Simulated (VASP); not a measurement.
# Si (P6_3/mmc) in VASP: a series of runs

Runs on Si. Level: LDA. Tasks: single point.

Program: VASP 6.6.1. These are calculated values, not measurements. Logs are shortened: lines on timing, memory, paths and dates and some standing lists are left out, and cuts for length are marked.

### Step 1. The cell of the first run

The structure is hexagonal, space group P6_3/mmc (No. 194). Conventional cell: a = 2.611 Å, b = 2.611 Å, c = 4.542 Å, α = 90.00°, β = 90.00°, γ = 120.00°. Si (site symmetry -6m2) has 12 Si at 2.61 to 2.73 Å within 3.4 Å.

This isn't the form of Si at room conditions, which is diamond.

### Step 2. Single point, LDA (strain -0.015 along x and y, +0.000 along z)

INCAR

```
  PREC = Accurate
  ENCUT = 520
  EDIFF = 1E-7
  ISMEAR = 0
  SIGMA = 0.15
  LREAL = F
  LASPH = T
  NELM = 80
  ALGO = Normal
  ISIF = 2
  LWAVE = F
  LCHARG = T
  GGA = CA
  LELF = T
  LVHAR = T
  NBANDS = 11
```

KPOINTS

```
Automatic mesh
0
Gamma
  24 24 14
```

POSCAR

```
Si
1.0
    2.6113006859      0.0000000000      0.0000000000
   -1.3056503430      2.2614527309      0.0000000000
    0.0000000000      0.0000000000      4.5417424135
Si
2
Direct
    0.3333333333      0.6666666667      0.2500000000
    0.6666666667      0.3333333333      0.7500000000
```

Potentials or basis: VASP PAW LDA potentials, release 64 (Si).

Launch:

```console
cat potpaw_LDA.64/Si/POTCAR > POTCAR
mpirun -np 1 vasp_std > vasp.out
```

OUTCAR:

```text
PREC = Accurate
   ENCUT = 520
   EDIFF = 1E-7
   ISMEAR = 0
   LREAL = F
   LASPH = T
   NELM = 80
   ISIF = 2
   GGA = CA

 ion  position               nearest neighbor table
   1  0.333  0.667  0.250-   2 2.73   2 2.73   2 2.73   2 2.73   2 2.73   2 2.73
   2  0.667  0.333  0.750-   1 2.73   1 2.73   1 2.73   1 2.73   1 2.73   1 2.73

  LATTYP: Found a hexagonal cell.
 ALAT       =     2.6113006859
 C/A-ratio  =     1.7392644355

  Lattice vectors:

 A1 = (   2.6113006859,   0.0000000000,   0.0000000000)
 A2 = (  -1.3056503430,   2.2614527309,   0.0000000000)
 A3 = (   0.0000000000,   0.0000000000,   4.5417424135)

Analysis of symmetry for initial positions (statically):
=====================================================================
 Subroutine PRICEL returns:
 Original cell was already a primitive cell.

 Routine SETGRP: Setting up the symmetry group for a
 hexagonal supercell.

 Subroutine GETGRP returns: Found 24 space group operations
 (whereof 12 operations were pure point group operations)
 out of a pool of 24 trial point group operations.

The static configuration has the point symmetry D_3d.
 The point group associated with its full space group is D_6h.

Analysis of symmetry for dynamics (positions and initial velocities):
=====================================================================
 Subroutine PRICEL returns:
 Original cell was already a primitive cell.

 Routine SETGRP: Setting up the symmetry group for a
 hexagonal supercell.

 Subroutine GETGRP returns: Found 24 space group operations
 (whereof 12 operations were pure point group operations)
 out of a pool of 24 trial point group operations.

The dynamic configuration has the point symmetry D_3d.
 The point group associated with its full space group is D_6h.

 Subroutine INISYM returns: Found 24 space group operations
 (whereof 12 operations are pure point group operations),
 and found     1 'primitive' translations

----------------------------------------------------------------------------------------

                                     Primitive cell

  volume of cell :      26.8205

  direct lattice vectors                    reciprocal lattice vectors
     2.611300686  0.000000000  0.000000000     0.382950920  0.221096817  0.000000000
    -1.305650343  2.261452731  0.000000000     0.000000000  0.442193633  0.000000000
     0.000000000  0.000000000  4.541742413     0.000000000  0.000000000  0.220179814

  length of vectors
     2.611300686  2.611300686  4.541742413     0.442193633  0.442193633  0.220179814

  position of ions in fractional coordinates (direct lattice)
     0.333333333  0.666666667  0.250000000
     0.666666667  0.333333333  0.750000000

  ion indices of the primitive-cell ions
   primitive index   ion index
                 1           1
                 2           2

----------------------------------------------------------------------------------------

 KPOINTS: Automatic mesh

Automatic generation of k-mesh.
 Grid dimensions read from file:
 generate k-points for:   24   24   14

 Generating k-lattice:

  Cartesian coordinates                     Fractional coordinates (reciprocal lattice)
     0.015956288  0.009212367  0.000000000     0.041666667  0.000000000  0.000000000
     0.000000000  0.018424735  0.000000000     0.000000000  0.041666667  0.000000000
     0.000000000  0.000000000  0.015727130     0.000000000  0.000000000  0.071428571

  Length of vectors
     0.018424735  0.018424735  0.015727130

  Shift w.r.t. Gamma in fractional coordinates (k-lattice)
     0.000000000  0.000000000  0.000000000

 Subroutine IBZKPT returns following result:
 ===========================================

 Found    488 irreducible k-points:

 Following reciprocal coordinates:
            Coordinates               Weight
  0.000000  0.000000  0.000000      1.000000
  0.041667  0.000000  0.000000      6.000000
  0.083333  0.000000  0.000000      6.000000
  0.125000  0.000000  0.000000      6.000000
  0.166667  0.000000  0.000000      6.000000
  0.208333  0.000000  0.000000      6.000000
[... 16 lines left out ...]
  0.416667  0.041667  0.000000     12.000000
  0.458333  0.041667  0.000000     12.000000
 [... further k-points ...]
   k-points           NKPTS =    488   k-points in BZ     NKDIM =    488   number of bands    NBANDS=     11
   number of dos      NEDOS =    301   number of ions     NIONS =      2
   total plane-waves  NPLWV =  14400
   dimension x,y,z NGX =    20 NGY =   20 NGZ =   36
   dimension x,y,z NGXF=    40 NGYF=   40 NGZF=   72
   ions per type =               2
   NGX,Y,Z   is equivalent  to a cutoff of  12.73, 12.73, 13.18 a.u.
   NGXF,Y,Z  is equivalent  to a cutoff of  25.47, 25.47, 26.35 a.u.
 SYSTEM =  unknown system
   PREC   = accura    normal or accurate (medium, high low for compatibility)
   ISTART =      0    job   : 0-new  1-cont  2-samecut
   ICHARG =      2    charge: 1-file 2-atom 10-const
   ISPIN  =      1    spin polarized calculation?
   LNONCOLLINEAR =      F non collinear calculations
   LSORBIT =      F    spin-orbit coupling
   LASPH  =      T    aspherical Exc in radial PAW
   ENCUT  =  520.0 eV  38.22 Ry    6.18 a.u.   4.86  4.86  8.44*2*pi/ulx,y,z
   NELM   =     80;   NELMIN=  2; NELMDL= -5     # of ELM steps
   EDIFF  = 0.1E-06   stopping-criterion for ELM
   LREAL  =      F    real-space projection
   EDIFFG = 0.1E-05   stopping-criterion for IOM
   NSW    =      0    number of steps for IOM
   IBRION =     -1    ionic relax: 0-MD 1-quasi-New 2-CG
   NFREE  =      0    steps in history (QN), initial steepest desc. (CG)
   ISIF   =      2    stress and relaxation
   ISYM   =      2    0-nonsym 1-usesym 2-fastsym
   POTIM  = 0.5000    time-step for ionic-motion
   TEBEG  =    0.0;   TEEND  =   0.0 temperature during run
   PSTRESS=    0.0 pullay stress
   NELECT =       8.0000    total number of electrons
   NUPDOWN=      -1.0000    fix difference up-down
   EMIN   =  10.00;   EMAX   =-10.00  energy-range for DOS
   EFERMI =   0.00;   METHOD = LEGACY
   ISMEAR =     0;   SIGMA  =   0.15  broadening in eV -4-tet -1-fermi 0-gaus
   EFERMI_NEDOS =   21; number of points for ismear=-14 and -15
   IALGO  =     38    algorithm
   IMIX   =      4    mixing-type and parameters
     AMIX     =   0.40;   BMIX     =  1.00
     AMIX_MAG =   1.60;   BMIX_MAG =  1.00
  volume/ion in A,a.u.               =      13.41        90.50
  Fermi-wavevector in a.u.,A,eV,Ry     =   1.093828  2.067036 16.278834  1.196461
  Thomas-Fermi vector in A             =   2.230121
   LORBIT       =      0    0 simple, 1 ext, 2 COOP (PROOUT), +10 PAW based schemes
   GGA     = CA    functional components
   LHFCALC =     F    Hartree Fock is set to
   AEXX    =    0.0000 exact exchange contribution
   IVDW    =     0    specifies the selected vdW correction
   LEPSILON=     F    determine dielectric tensor
   LRPA    =     F    only Hartree local field effects (RPA)
 non-spin polarized calculation
 Gauss-broadening in eV      SIGMA  =   0.15
  energy-cutoff  :      520.00
  volume of cell :       26.82
 maximum number of plane-waves:       739
 NGX is ok and might be reduce to    20

 number of electron       8.0000000 magnetization

 Free energy of the ion-electron system (eV)
  ---------------------------------------------------
  ext. energy  EPLUGINS =         0.00000000
  ---------------------------------------------------
  free energy    TOTEN  =       -11.07688852 eV

  energy without entropy =      -11.06808722  energy(sigma->0) =      -11.07248787

 E-fermi :  11.1759     XC(G=0): -11.5710

 val. band max:       11.1664607921   @ k =   0.2500   0.2500   0.2857
 cond. band min:      11.1759060000   @ k =   0.2083   0.2083   0.4286
 fundamental gap:      0.0094452079
 Fermi energy:        11.1758885406

 k-point     1 :       0.0000    0.0000    0.0000
  band No.  band energies     occupation
      1      -3.9508      2.00000
      2       2.4399      2.00000
      3       3.5006      2.00000
      4      20.9316      0.00000
      5      20.9316      0.00000
      6      21.4472      0.00000
      7      21.7598      0.00000
      8      22.0487      0.00000
      9      22.0487      0.00000
     10      25.3948      0.00000
     11      25.7612      0.00000

 k-point     2 :       0.0417    0.0000    0.0000
  band No.  band energies     occupation
      1      -3.9016      2.00000
      2       2.4883      2.00000
      3       3.5472      2.00000
      4      19.9691      0.00000
      5      20.3836      0.00000
      6      21.4520      0.00000
      7      21.4559      0.00000
      8      22.6464      0.00000
      9      22.6746      0.00000
     10      24.8129      0.00000
     11      25.1455      0.00000

 k-point     3 :       0.0833    0.0000    0.0000
  band No.  band energies     occupation
      1      -3.7539      2.00000
      2       2.6335      2.00000
      3       3.6868      2.00000
      4      18.3230      0.00000
      5      19.5673      0.00000
      6      21.0780      0.00000
      7      21.4625      0.00000
      8      22.9753      0.00000
      9      23.4421      0.00000
     10      23.5398      0.00000
     11      24.6331      0.00000

 k-point     4 :       0.1250    0.0000    0.0000
  band No.  band energies     occupation
      1      -3.5080      2.00000
      2       2.8750      2.00000
      3       3.9195      2.00000
      4      16.5675      0.00000
      5      18.7879      0.00000
      6      20.5838      0.00000
      7      21.3729      0.00000
      8      21.7882      0.00000
      9      23.2937      0.00000
     10      23.4627      0.00000
     11      24.5154      0.00000

 k-point     5 :       0.1667    0.0000    0.0000
  band No.  band energies     occupation
      1      -3.1644      2.00000
      2       3.2119      2.00000
      3       4.2449      2.00000
      4      14.8104      0.00000
      5      18.0797      0.00000
      6      19.9740      0.00000
      7      20.3112      0.00000
      8      20.8967      0.00000
      9      22.7301      0.00000
     10      23.4991      0.00000
     11      23.6438      0.00000
[... 211 lines left out ...]
 k-point    21 :       0.3333    0.0417    0.0000
  band No.  band energies     occupation
      1      -0.3902      2.00000
      2       5.8748      2.00000
      3       6.8744      2.00000
      4       7.6649      2.00000
      5      13.5768      0.00000
      6      14.7691      0.00000
      7      15.0982      0.00000
      8      18.9192      0.00000
      9      20.2451      0.00000
     10      22.4535      0.00000
     11      24.1574      0.00000

 k-point    22 :       0.3750    0.0417    0.0000
  band No.  band energies     occupation
      1       0.4761      2.00000
      2       6.0683      2.00000
      3       6.9130      2.00000
      4       7.6873      2.00000
      5      12.2685      0.00000
      6      13.4363      0.00000
      7      14.8328      0.00000
      8      18.6688      0.00000
      9      20.0149      0.00000
     10      22.2131      0.00000
     11      24.0612      0.00000

 k-point    23 :       0.4167    0.0417    0.0000
  band No.  band energies     occupation
      1       1.4309      2.00000
      2       4.8632      2.00000
      3       7.7270      2.00000
      4       8.5583      2.00000
      5      11.0340      1.81903
      6      12.2148      0.00000
      7      14.6573      0.00000
      8      18.4999      0.00000
      9      19.8610      0.00000
     10      22.0451      0.00000
     11      23.9824      0.00000

 k-point    24 :       0.4583    0.0417    0.0000
  band No.  band energies     occupation
      1       2.4534      2.00000
      2       3.6754      2.00000
      3       8.6791      2.00000
      4       9.3647      2.00000
      5       9.9110      2.00000
      6      11.2321      0.59618
      7      14.5697      0.00000
      8      18.4149      0.00000
      9      19.7840      0.00000
     10      21.9595      0.00000
     11      23.9390      0.00000

 [... further k-points ...]

------------------------ aborting loop because EDIFF is reached ----------------------------------------

  FORCE on cell =-STRESS in cart. coord.  units (eV):
  Direction    XX          YY          ZZ          XY          YZ          ZX
  --------------------------------------------------------------------------------------
  -------------------------------------------------------------------------------------
  Total        0.7040673      0.7040673      0.1977716     -0.0000000      0.0000000     -0.0000000
  in kB       42.0588945     42.0588945     11.8142879     -0.0000000      0.0000000     -0.0000000
  external PRESSURE =      31.9773590 kB  Pullay stress =       0.0000000 kB

 VOLUME and BASIS-vectors are now :
 -----------------------------------------------------------------------------
  energy-cutoff  :      520.00
  volume of cell :       26.82
      direct lattice vectors                 reciprocal lattice vectors
     2.611300686  0.000000000  0.000000000     0.382950920  0.221096817  0.000000000
    -1.305650343  2.261452731  0.000000000     0.000000000  0.442193633  0.000000000
     0.000000000  0.000000000  4.541742413     0.000000000  0.000000000  0.220179814

 POSITION                                       TOTAL-FORCE (eV/Angst)
 -----------------------------------------------------------------------------------
     -0.00000      1.50764      1.13544        -0.000000      0.000000      0.000000
      1.30565      0.75382      3.40631         0.000000     -0.000000      0.000000
 -----------------------------------------------------------------------------------
    total drift:                               -0.000000      0.000000     -0.000000

  FREE ENERGIE OF THE ION-ELECTRON SYSTEM (eV)
  ---------------------------------------------------
  free  energy   TOTEN  =       -11.0768885157 eV

  energy  without entropy=      -11.0680872188  energy(sigma->0) =      -11.07248787
```

It took 39 s on 1 thread of Intel Xeon 6975P-C (Granite Rapids), shared host; peak memory 0.21 GiB.

What came out:

```yaml
Free_energy: -11.0769 eV
Pressure: 3.2 GPa
Band_gap_on_the_k_mesh: zero (bands 4 and 5 overlap by 13.61 eV)
```

Levels at points of the mesh, in eV from the Fermi level:
```tsv
k point	band 2	band 3	band 4	band 5	band 6	band 7
(0.00, 0.00, 0.00)	-8.74	-7.68	9.76	9.76	10.27	10.58
(0.50, 0.00, 0.00)	-7.93	-2.21	-1.67	-1.63	-0.17	4.21
(0.00, 0.00, 0.50)	-13.38	0.10	0.10	11.10	11.10	11.10
(0.50, 0.00, 0.50)	-6.75	-6.18	-6.18	5.69	5.69	5.70
```

Caveat: the cell differs from its parent crystal (strain -0.015 along x and y, +0.000 along z); the cell stands under pressure.

[end of part 1 of 2]
